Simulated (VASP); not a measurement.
# Cd16Te16O (a cell with a defect) in VASP: single point with PBE

Aim: the single point of Cd16Te16O (a cell with a defect) with PBE.

All numbers are computed with VASP 6.6.1; they aren't measurements. Logs are shortened: lines on timing, memory, paths and dates and some standing lists are left out, and cuts for length are marked.

**1. The cell of the first run**

The cell holds a defect, 33 atoms: a = 11.356 Å, b = 11.356 Å, c = 11.356 Å, α = 109.47°, β = 109.47°, γ = 109.47°.

**2. Single point, PBE**

File INCAR:

```
SYSTEM = Cd16Te16O
PREC = Accurate
ENCUT = 520
EDIFF = 1E-6
ISMEAR = -1
SIGMA = 0.01
LREAL = Auto
LASPH = .True.
NELM = 120
ALGO = Normal
ISIF = 2
LWAVE = .False.
LCHARG = .True.
GGA = PE
LELF = .True.
LVHAR = .True.
NBANDS = 169
NELECT = 296.0
GGA_COMPAT = .False.
```

File KPOINTS:

```
Automatic mesh
0
Gamma
  1 1 1
  0.25 0.25 0.25
```

File POSCAR:

```
Cd16Te16O
1.0
   -6.5562488700      6.5562488700     -6.5562488700
    6.5562488700      6.5562488700      6.5562488700
    6.5562488700     -6.5562488700     -6.5562488700
Cd Te O
16 16 1
Direct
   -0.0058356540     -0.0041101246     -0.0141167613
   -0.0063563786      0.2405903179      0.7412726540
    0.0065157685      0.5020669693      0.4920356234
    0.0070009545      0.7472797475      0.2479414727
    0.2381486016     -0.0033956155      0.7417389267
    0.2558888525      0.2584651732      0.5102858458
    0.3017049138      0.5033803727      0.2486640657
    0.2570403494      0.7650326581      0.0039026889
    0.5003130700      0.0086346631      0.4927184834
    0.5003079604      0.3050096999      0.2488471735
    0.5002991139      0.5027823936      0.0499561573
    0.5003426601      0.7469514347      0.7559974611
    0.7436371158      0.0083601158      0.2472348186
    0.7625186443      0.2587428473      0.0038602104
    0.7447662675      0.5029154728      0.7547135715
    0.6989598917      0.7019546682      0.4472500294
   -0.0198962856     -0.0172821383      0.7279299634
   -0.0002945282      0.2519527603      0.4973819732
    0.0205328539      0.5029388093      0.2481262582
    0.0009666351      0.7525569267     -0.0020048049
    0.2503860870      0.0028486564      0.4982156817
    0.2335993539      0.2364896499      0.2481526452
    0.2336475522      0.5025157015     -0.0183619479
    0.2499102051      0.7526362403      0.7477690517
    0.5003307631      0.0230540364      0.2486494995
    0.5003614971      0.2362980770     -0.0177336923
    0.5003335848      0.5023499817      0.7685595986
    0.5003839185      0.7692256807      0.5158029488
    0.7507718358      0.0030538804     -0.0017836419
    0.7502589663      0.2527860874      0.7481169640
    0.7670459282      0.5031737760      0.5148543881
    0.7669647080      0.7691736693      0.2482735986
    0.5003152817      0.5034779133      0.2487407102
```

Potentials or basis: VASP PAW PBE potentials, release 64 (Cd, Te, O).

Run with:

```console
> cat potpaw_PBE.64/Cd/POTCAR potpaw_PBE.64/Te/POTCAR potpaw_PBE.64/O/POTCAR > POTCAR
> mpirun -np 1 vasp_std > vasp.out
```

OUTCAR:

```text
SYSTEM = Cd16Te16O
   PREC = Accurate
   ENCUT = 520
   EDIFF = 1E-6
   ISMEAR = -1
   LREAL = Auto
   LASPH = .True.
   NELM = 120
   ISIF = 2
   GGA = PE
   NELECT = 296.0

 ion  position               nearest neighbor table
   1  0.994  0.996  0.986-  22 2.82  17 2.83  20 2.84  29 2.84
   2  0.994  0.241  0.741-  23 2.82  17 2.83  18 2.84  30 2.84
   3  0.007  0.502  0.492-  31 2.82  19 2.83  18 2.84  24 2.84
   4  0.007  0.747  0.248-  32 2.82  19 2.83  20 2.84  21 2.84
   5  0.238  0.997  0.742-  26 2.82  17 2.83  21 2.84  24 2.84
   6  0.256  0.258  0.510-  22 2.82  27 2.83  18 2.84  21 2.84
   7  0.302  0.503  0.249-  33 2.25  28 2.86  23 2.86  22 2.86  19 3.19  10 3.68  16 3.68  11 3.68

   8  0.257  0.765  0.004-  23 2.82  25 2.83  24 2.84  20 2.84
   9  0.500  0.009  0.493-  28 2.82  25 2.83  21 2.84  30 2.84
  10  0.500  0.305  0.249-  33 2.25  22 2.86  31 2.86  26 2.86  25 3.20  11 3.68  16 3.68   7 3.68

  11  0.500  0.503  0.050-  33 2.25  23 2.86  32 2.86  26 2.86  27 3.19  10 3.68  16 3.68   7 3.68

  12  0.500  0.747  0.756-  28 2.82  27 2.83  29 2.84  24 2.84
  13  0.744  0.008  0.247-  32 2.82  25 2.83  29 2.84  18 2.84
  14  0.763  0.259  0.004-  26 2.82  19 2.83  30 2.84  29 2.84
  15  0.745  0.503  0.755-  31 2.82  27 2.83  20 2.84  30 2.84
  16  0.699  0.702  0.447-  33 2.25  28 2.86  32 2.86  31 2.86  17 3.19  10 3.68   7 3.68  11 3.68

  17  0.980  0.983  0.728-   5 2.83   1 2.83   2 2.83  16 3.19
  18  1.000  0.252  0.497-   3 2.84   2 2.84   6 2.84  13 2.84
  19  0.021  0.503  0.248-  14 2.83   3 2.83   4 2.83   7 3.19
  20  0.001  0.753  0.998-   1 2.84   4 2.84  15 2.84   8 2.84
  21  0.250  0.003  0.498-   5 2.84   4 2.84   6 2.84   9 2.84
  22  0.234  0.236  0.248-   6 2.82   1 2.82  10 2.86   7 2.86
[... 9 lines left out ...]
  32  0.767  0.769  0.248-  13 2.82   4 2.82  11 2.86  16 2.86
  33  0.500  0.503  0.249-  10 2.25  16 2.25  11 2.25   7 2.25

  LATTYP: Found a body centered cubic cell.
 ALAT       =    13.1124977400

  Lattice vectors:

 A1 = (  -6.5562488700,   6.5562488700,  -6.5562488700)
 A2 = (   6.5562488700,   6.5562488700,   6.5562488700)
 A3 = (   6.5562488700,  -6.5562488700,  -6.5562488700)

Analysis of symmetry for initial positions (statically):
=====================================================================
 Subroutine PRICEL returns:
 Original cell was already a primitive cell.

 Routine SETGRP: Setting up the symmetry group for a
 body centered cubic supercell.

 Subroutine GETGRP returns: Found  1 space group operations
 (whereof  1 operations were pure point group operations)
 out of a pool of 48 trial point group operations.

The static configuration has the point symmetry C_1 .

Analysis of symmetry for dynamics (positions and initial velocities):
=====================================================================
 Subroutine PRICEL returns:
 Original cell was already a primitive cell.

 Routine SETGRP: Setting up the symmetry group for a
 body centered cubic supercell.

 Subroutine GETGRP returns: Found  1 space group operations
 (whereof  1 operations were pure point group operations)
 out of a pool of 48 trial point group operations.

The dynamic configuration has the point symmetry C_1 .

 Subroutine INISYM returns: Found  1 space group operations
 (whereof  1 operations are pure point group operations),
 and found     1 'primitive' translations

----------------------------------------------------------------------------------------

                                     Primitive cell

  volume of cell :    1127.2657

  direct lattice vectors                    reciprocal lattice vectors
    -6.556248870  6.556248870 -6.556248870     0.000000000  0.076263121 -0.076263121
     6.556248870  6.556248870  6.556248870     0.076263121  0.076263121  0.000000000
     6.556248870 -6.556248870 -6.556248870     0.076263121  0.000000000 -0.076263121

  length of vectors
    11.355756150 11.355756150 11.355756150     0.107852340  0.107852340  0.107852340

  position of ions in fractional coordinates (direct lattice)
     0.994164346  0.995889875  0.985883239
     0.993643621  0.240590318  0.741272654
     0.006515769  0.502066969  0.492035623
     0.007000955  0.747279748  0.247941473
     0.238148602  0.996604385  0.741738927
     0.255888853  0.258465173  0.510285846
[... 25 lines left out ...]
     0.766964708  0.769173669  0.248273599
     0.500315282  0.503477913  0.248740710

  ion indices of the primitive-cell ions
   primitive index   ion index
                 1           1
                 2           2
                 3           3
                 4           4
                 5           5
                 6           6
[... 25 lines left out ...]
                32          32
                33          33

----------------------------------------------------------------------------------------

 KPOINTS: Automatic mesh

Automatic generation of k-mesh.
 Grid dimensions read from file:
 generate k-points for:    1    1    1

 Generating k-lattice:

  Cartesian coordinates                     Fractional coordinates (reciprocal lattice)
     0.000000000  0.076263121 -0.076263121     1.000000000  0.000000000  0.000000000
     0.076263121  0.076263121  0.000000000     0.000000000  1.000000000  0.000000000
     0.076263121  0.000000000 -0.076263121     0.000000000  0.000000000  1.000000000

  Length of vectors
     0.107852340  0.107852340  0.107852340

  Shift w.r.t. Gamma in fractional coordinates (k-lattice)
     0.250000000  0.250000000  0.250000000

 Subroutine IBZKPT returns following result:
 ===========================================

 Found      1 irreducible k-points:

 Following reciprocal coordinates:
            Coordinates               Weight
  0.250000  0.250000  0.250000      2.000000
   k-points           NKPTS =      1   k-points in BZ     NKDIM =      1   number of bands    NBANDS=    169
   number of dos      NEDOS =    301   number of ions     NIONS =     33
   total plane-waves  NPLWV = 592704
   dimension x,y,z NGX =    84 NGY =   84 NGZ =   84
   dimension x,y,z NGXF=   168 NGYF=  168 NGZF=  168
   ions per type =              16  16   1
   NGX,Y,Z   is equivalent  to a cutoff of  12.30, 12.30, 12.30 a.u.
   NGXF,Y,Z  is equivalent  to a cutoff of  24.59, 24.59, 24.59 a.u.
 SYSTEM =  Cd16Te16O
   PREC   = accura    normal or accurate (medium, high low for compatibility)
   ISTART =      0    job   : 0-new  1-cont  2-samecut
   ICHARG =      2    charge: 1-file 2-atom 10-const
   ISPIN  =      1    spin polarized calculation?
   LNONCOLLINEAR =      F non collinear calculations
   LSORBIT =      F    spin-orbit coupling
   LASPH  =      T    aspherical Exc in radial PAW
   ENCUT  =  520.0 eV  38.22 Ry    6.18 a.u.  21.11 21.11 21.11*2*pi/ulx,y,z
   NELM   =    120;   NELMIN=  2; NELMDL= -5     # of ELM steps
   EDIFF  = 0.1E-05   stopping-criterion for ELM
   LREAL  =      T    real-space projection
   EDIFFG = 0.1E-04   stopping-criterion for IOM
   NSW    =      0    number of steps for IOM
   IBRION =     -1    ionic relax: 0-MD 1-quasi-New 2-CG
   NFREE  =      0    steps in history (QN), initial steepest desc. (CG)
   ISIF   =      2    stress and relaxation
   ISYM   =      2    0-nonsym 1-usesym 2-fastsym
   POTIM  = 0.5000    time-step for ionic-motion
   TEBEG  =    0.0;   TEEND  =   0.0 temperature during run
   PSTRESS=    0.0 pullay stress
   NELECT =     296.0000    total number of electrons
   NUPDOWN=      -1.0000    fix difference up-down
   EMIN   =  10.00;   EMAX   =-10.00  energy-range for DOS
   EFERMI =   0.00;   METHOD = LEGACY
   ISMEAR =    -1;   SIGMA  =   0.01  broadening in eV -4-tet -1-fermi 0-gaus
   EFERMI_NEDOS =   21; number of points for ismear=-14 and -15
   IALGO  =     38    algorithm
   IMIX   =      4    mixing-type and parameters
     AMIX     =   0.40;   BMIX     =  1.00
     AMIX_MAG =   1.60;   BMIX_MAG =  1.00
  volume/ion in A,a.u.               =      34.16       230.52
  Fermi-wavevector in a.u.,A,eV,Ry     =   1.048327  1.981050 14.952651  1.098989
  Thomas-Fermi vector in A             =   2.183244
   LORBIT       =      0    0 simple, 1 ext, 2 COOP (PROOUT), +10 PAW based schemes
   GGA     = PE    functional components
   LHFCALC =     F    Hartree Fock is set to
   AEXX    =    0.0000 exact exchange contribution
   IVDW    =     0    specifies the selected vdW correction
   LEPSILON=     F    determine dielectric tensor
   LRPA    =     F    only Hartree local field effects (RPA)
 non-spin polarized calculation
  energy-cutoff  :      520.00
  volume of cell :     1127.27
 maximum number of plane-waves:     30284
 NGX is ok and might be reduce to    84
   NGX = 43   NGY = 43   NGZ = 43

 number of electron     295.9999981 magnetization

 Free energy of the ion-electron system (eV)
  ---------------------------------------------------
  ext. energy  EPLUGINS =         0.00000000
  ---------------------------------------------------
  free energy    TOTEN  =       -75.78057892 eV

  energy without entropy =      -75.78057892  energy(sigma->0) =      -75.78057892

 E-fermi :   2.2263     XC(G=0):  -8.5300

 val. band max:        1.9625887404   @ k =   0.2500   0.2500   0.2500
 cond. band min:       4.0474180920   @ k =   0.2500   0.2500   0.2500
 fundamental gap:      2.0848293517
 Fermi energy:         2.2263444489

 k-point     1 :       0.2500    0.2500    0.2500
  band No.  band energies     occupation
      1     -14.2584      2.00000
      2      -8.7279      2.00000
      3      -8.7277      2.00000
      4      -8.7275      2.00000
      5      -8.5820      2.00000
      6      -8.5398      2.00000
[... 152 lines left out ...]
    159       4.9964      0.00000
    160       4.9966      0.00000
 [bands above 160 left out]

------------------------ aborting loop because EDIFF is reached ----------------------------------------

  FORCE on cell =-STRESS in cart. coord.  units (eV):
  Direction    XX          YY          ZZ          XY          YZ          ZX
  --------------------------------------------------------------------------------------
  -------------------------------------------------------------------------------------
  Total       26.7941999     26.8014615     26.7930763     -0.0019173      0.0111428      0.0042578
  in kB       38.0824686     38.0927894     38.0808716     -0.0027251      0.0158372      0.0060516
  external PRESSURE =      38.0853766 kB  Pullay stress =       0.0000000 kB

 VOLUME and BASIS-vectors are now :
 -----------------------------------------------------------------------------
  energy-cutoff  :      520.00
  volume of cell :     1127.27
      direct lattice vectors                 reciprocal lattice vectors
    -6.556248870  6.556248870 -6.556248870     0.000000000  0.076263121 -0.076263121
     6.556248870  6.556248870  6.556248870     0.076263121  0.076263121  0.000000000
     6.556248870 -6.556248870 -6.556248870     0.076263121  0.000000000 -0.076263121

 POSITION                                       TOTAL-FORCE (eV/Angst)
 -----------------------------------------------------------------------------------
      6.47501      6.58359     -6.45238         0.004700      0.002420     -0.000838
     -0.07724      3.23198     -9.79717         0.003327      0.000570     -0.009381
      6.47487      0.10849      0.02305         0.005717     -0.001053      0.003570
      6.47902      3.31969      3.22789         0.004006     -0.009934     -0.000105
      9.83565      3.23232      0.10960         0.004420      0.000307     -0.007482
      3.36245      0.02667     -3.32867        -0.002972      0.004589     -0.000896
[... 25 lines left out ...]
      1.64223      8.44356     -1.61326        -0.001304      0.019736      0.001028
      1.65154      4.95031     -1.61007        -0.001806      0.004036      0.002946
 -----------------------------------------------------------------------------------
    total drift:                                0.002676      0.032900      0.036459

  FREE ENERGIE OF THE ION-ELECTRON SYSTEM (eV)
  ---------------------------------------------------
  free  energy   TOTEN  =       -75.7805789218 eV

  energy  without entropy=      -75.7805789218  energy(sigma->0) =      -75.78057892
```

It took 16 min on 1 thread of Oxide Virtual Turin-like, shared host; peak memory 1.1 GiB.

What came out:

```yaml
Free_energy: -75.7806 eV
Largest_force: 0.090 eV/Å
```

Forces on the atoms (eV/Å):
```
Cd   0.005  0.002 -0.001
Cd   0.003  0.001 -0.009
Cd   0.006 -0.001  0.004
Cd   0.004 -0.010  0.000
Cd   0.004  0.000 -0.007
Cd  -0.003  0.005 -0.001
Cd   0.047 -0.048  0.046
Cd   0.001 -0.008 -0.002
Cd  -0.003  0.000  0.001
Cd  -0.054 -0.051 -0.051
Cd  -0.048  0.046  0.047
Cd  -0.011  0.007  0.007
Cd   0.001 -0.003 -0.009
Cd   0.005 -0.007  0.001
Cd  -0.003 -0.001  0.005
Cd   0.046  0.047 -0.048
Te  -0.005 -0.006  0.006
Te   0.006  0.010  0.000
Te  -0.005  0.009 -0.008
Te   0.006  0.001  0.008
Te   0.000  0.006  0.003
Te   0.001 -0.032  0.003
Te   0.001  0.002  0.019
Te   0.000  0.004  0.000
Te  -0.006  0.011  0.009
Te  -0.030 -0.001  0.000
Te   0.011 -0.010 -0.007
Te   0.020  0.000  0.003
Te   0.003  0.000  0.003
Te   0.000  0.003  0.006
Te   0.001  0.002 -0.029
Te  -0.001  0.020  0.001
O   -0.002  0.004  0.003
```

Levels at points of the mesh, in eV from the Fermi level:
```tsv
k point	band 146	band 147	band 148	band 149	band 150	band 151
(0.25, 0.25, 0.25)	-0.27	-0.26	-0.26	1.82	1.82	1.82
```

Caveat: the k points lie up to 0.68 Å⁻¹ apart; the cell carries a net charge on a neutralising background, which shifts energy and pressure; the cell is charged against a uniform background, so pressure and absolute levels hang on convention; spin-orbit coupling is left out, which moves the levels of the heavy elements.
